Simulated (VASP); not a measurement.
A run of VASP 6.6.1 is set up as follows.

Contents of INCAR:

```
SYSTEM = Hf4Si3O16
PREC     = Accurate       ! precision mode
ENCUT    = 520            ! plane-wave cutoff, eV
EDIFF    = 1E-6           ! SCF threshold, eV
ISMEAR   = -1             ! smearing method
SIGMA    = 0.01           ! smearing width, eV
LREAL    = .FALSE.        ! projectors in reciprocal space
LASPH    = .TRUE.         ! aspherical terms in the spheres
NELM     = 200            ! most SCF steps
ALGO     = Normal         ! electronic algorithm
ISIF     = 2              ! what is computed and relaxed
LWAVE    = .FALSE.        ! write WAVECAR
LCHARG   = .TRUE.         ! write CHGCAR
ISPIN    = 2              ! spin polarisation
MAGMOM   = 0 -0.01 0 0 0 0 0 0 -0.53 0.05 0.01 0 -0.03 0.01 0.69 0.66 -0.03 0.01 0.01 0.03 0.14 0.01 1.05 ! initial moments
LORBIT   = 11             ! projections on sites
NUPDOWN  = 2.0            ! fixed moment
LMAXMIX  = 4              ! l up to which the mixer works
GGA      = PE             ! functional
LELF     = .TRUE.         ! ELF
LVHAR    = .TRUE.       
NBANDS   = 95             ! bands
GGA_COMPAT= .FALSE.
```

Contents of KPOINTS:

```
regular mesh
0
G
  1 1 1
  0 0 0
```

Contents of POSCAR:

```
Hf4Si3O16
1.0
    6.6465279248      0.0000000000      0.0000000000
    0.0000000000      6.6465279248      0.0000000000
    0.0000000000      0.0000000000      6.0147349639
Hf Si O
4 3 16
Direct
   -0.0025648327      0.0000151482     -0.0000293143
    0.4984587732      0.4985210928      0.5016090935
   -0.0000447116      0.4985857525      0.2500084940
    0.4993767093      0.0018739626      0.7490991172
   -0.0038012577      0.4985442201      0.7544286063
    0.4997019523      0.0015823994      0.2454324973
   -0.0010586005      0.0010733276      0.4998885211
    0.0022633072      0.8155126416      0.3207628866
    0.5326069600      0.3179206294      0.8120240897
    0.1847075460      0.4848790025      0.5797796774
    0.6838059576     -0.0080952609      0.0662364096
    0.3152044034      0.0114131132      0.0650256936
    0.8174483450      0.5013510225      0.5669751355
   -0.0083957554      0.1828299751      0.3171034098
    0.4924212772      0.6950206477      0.7825838466
    0.3048867595      0.4876157588      0.2179119462
    0.8158665932     -0.0011191283      0.6815355873
    0.0043949488      0.6844965993      0.9325668762
    0.5076529514      0.1826209862      0.4288910982
   -0.0144771488      0.3168567717      0.9375825268
    0.4947551581      0.8146840368      0.4244957298
    0.1828950424      0.0086148084      0.6803230990
    0.6737882315      0.5287510753      0.1848152503
```

Potentials or basis: VASP PAW PBE potentials, release 64 (Hf_pv, Si, O).

Run with:

```bash
$ cat potpaw_PBE.64/Hf_pv/POTCAR potpaw_PBE.64/Si/POTCAR potpaw_PBE.64/O/POTCAR > POTCAR
$ mpirun -np 1 vasp_gam > vasp.out
```

(1) Estimate the largest force.

(2) Estimate the pressure.

Answers

(1) 0.688 eV/Å.

(2) 0.1 GPa.

Caveat: the k points lie up to 1.04 Å⁻¹ apart, too coarse for converged energies, forces and pressures; the total moment is fixed, so each spin has its own Fermi level and the state may be an excited one.

Run time: the PBE single point behind this (23 atoms in its input) needed 3.5 min on one MPI rank of Intel Xeon 8481C. The host was shared with other jobs, which can slow a run.
